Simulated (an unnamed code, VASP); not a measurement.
**One calculation of ZrO, two programs**

Contents of INCAR:

```
SYSTEM = ZrO
PREC = Accurate ; ENCUT = 600
EDIFF = 1E-6 ; ISMEAR = 0
SIGMA = 0.1 ; LREAL = .False.
LASPH = .True. ; NELM = 80
ALGO = Normal ; ISIF = 3
LWAVE = .False. ; LCHARG = .False.
GGA = PE ; IBRION = 2
NSW = 80 ; EDIFFG = -0.01
```

Contents of KPOINTS:

```
Automatic mesh
0
Gamma
  12 12 12
  0 0 0
```

File POSCAR:

```
ZrO
1.0
    5.3098673792      0.0000000000      0.0000000000
   -2.6549336896      4.5984800411      0.0000000000
    0.0000000000      0.0000000000      3.1997659255
Zr O
3 3
Direct
    0.6666666667      0.3333333333      0.5000000000
    0.3333333333      0.6666666667      0.5000000000
    0.0000000000      0.0000000000      0.0000000000
    0.5947968804      0.5947968804      0.0000000000
    0.4052031196      0.0000000000      0.0000000000
    0.0000000000      0.4052031196      0.0000000000
```

Input for the unnamed code:

```yaml
crystal:
  lattice:
    - [5.3098673792, 0.0, 0.0]
    - [-2.6549336896, 4.5984800411, 0.0]
    - [0.0, 0.0, 3.1997659255]
  atoms:
    - { symbol: Zr, position: [0.6666666667, 0.3333333333, 0.5] }
    - { symbol: Zr, position: [0.3333333333, 0.6666666667, 0.5] }
    - { symbol: Zr, position: [0.0, 0.0, 0.0] }
    - { symbol: O, position: [0.5947968804, 0.5947968804, 0.0] }
    - { symbol: O, position: [0.4052031196, 0.0, 0.0] }
    - { symbol: O, position: [0.0, 0.4052031196, 0.0] }
basis:
  ecutwfc: 420
kpoints:
  mp_grid: { grid: [12, 12, 12] }
hamiltonian:
  xc: pbe
scf:
  occupations: { method: gaussian, width: 0.1 }
output:
  forces: true
  stress: true
  eigenvalues: true
  write_density: true
  write_potential: true
  elf: true
  volumetric_format: npy
relax:
  adjacent_minimum: "off"
  f_tol: 0.01
  max_steps: 60
  cell: { stress_tol: 0.1 }
```

Alike in both runs: task relaxation of cell and atoms; functional PBE; k mesh 12 × 12 × 12; occupations gaussian, width 0.1 eV; no spin polarisation.

|  | VASP | unnamed code |
| --- | --- | --- |
| version | VASP 6.6.1 | unnamed code |
| potentials or method | VASP PAW PBE potentials, release 64 (Zr_sv, O), cutoff 600 eV | scalar-relativistic, plane waves, PAW |
| valence electrons in the cell | 54 | 54 |

```tsv
	VASP	unnamed code	unnamed code less VASP
gap on the k mesh at the Fermi level, each at its own relaxed structure (eV)	none	none	-
relaxed volume (Å³/atom)	13.03	13.02	-0.008
relaxed cell length with the largest relative difference (Å)	3.200	3.196	-0.0039
```

A gap of «none» marks a metal or a gap that the smearing closes.

Time and hardware:

|  | unnamed code | VASP |
| --- | --- | --- |
| wall time | 48 s | not given |
| run on | 1 thread | 1 core |
| processor | Intel Xeon 6975P-C (Granite Rapids) | Intel Xeon Platinum 8375C (Ice Lake) |
| launch command | `dft run input.yaml --threads 1 --pin off --max-ram 2560MiB --backend cpu --events-out ev --progress --plain --runs-dir out` | `mpirun -np 1 vasp_std > vasp.out` |

Each time is that of a single run on a shared host, so it is rough. The unnamed code's time covers its whole relaxation, of 3 steps. The unnamed code was a development build. These times show the scale of the cost.
